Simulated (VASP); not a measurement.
Here is a VASP 6.6.1 calculation.

File INCAR:

```
PREC = Accurate
ENCUT = 400
EDIFF = 1E-8
ISMEAR = -1
SIGMA = 0.02
LREAL = F
LASPH = T
NELM = 120
ALGO = Normal
ISIF = 2
LWAVE = F
LCHARG = F
LEFG = T
NBANDS = 15
GGA_COMPAT = F
```

KPOINTS

```
regular mesh
0
Gamma
  6 6 6
```

File POSCAR:

```
CsCl
1.0
    0.0000000000      3.4625617524      3.4625617524
    3.4625617524      0.0000000000      3.4625617524
    3.4625617524      3.4625617524      0.0000000000
Cs Cl
1 1
Direct
    0.0000000000      0.0000000000      0.0000000000
    0.5000000000      0.5000000000      0.5000000000
```

Potentials or basis: VASP PAW LDA potentials, release 64 (Cs_sv, Cl).

The run is started by

```bash
$ cat potpaw_LDA.64/Cs_sv/POTCAR potpaw_LDA.64/Cl/POTCAR > POTCAR
$ mpirun -np 1 vasp_std > vasp.out
```

Task: Estimate the band gap on the k mesh.

Result: 4.58 eV (least direct gap 4.61 eV).

Task: Predict the pressure.

Result: -1.3 GPa.

Caveat: spin-orbit coupling is left out, which moves the levels of the heavy elements. A k mesh can miss the band edges.

The VASP run behind this (2 atoms in its input) needed 10 s (wall time) on one MPI rank of Intel Xeon Platinum 8259CL (Skylake/Cascade Lake). The host was shared with other jobs.
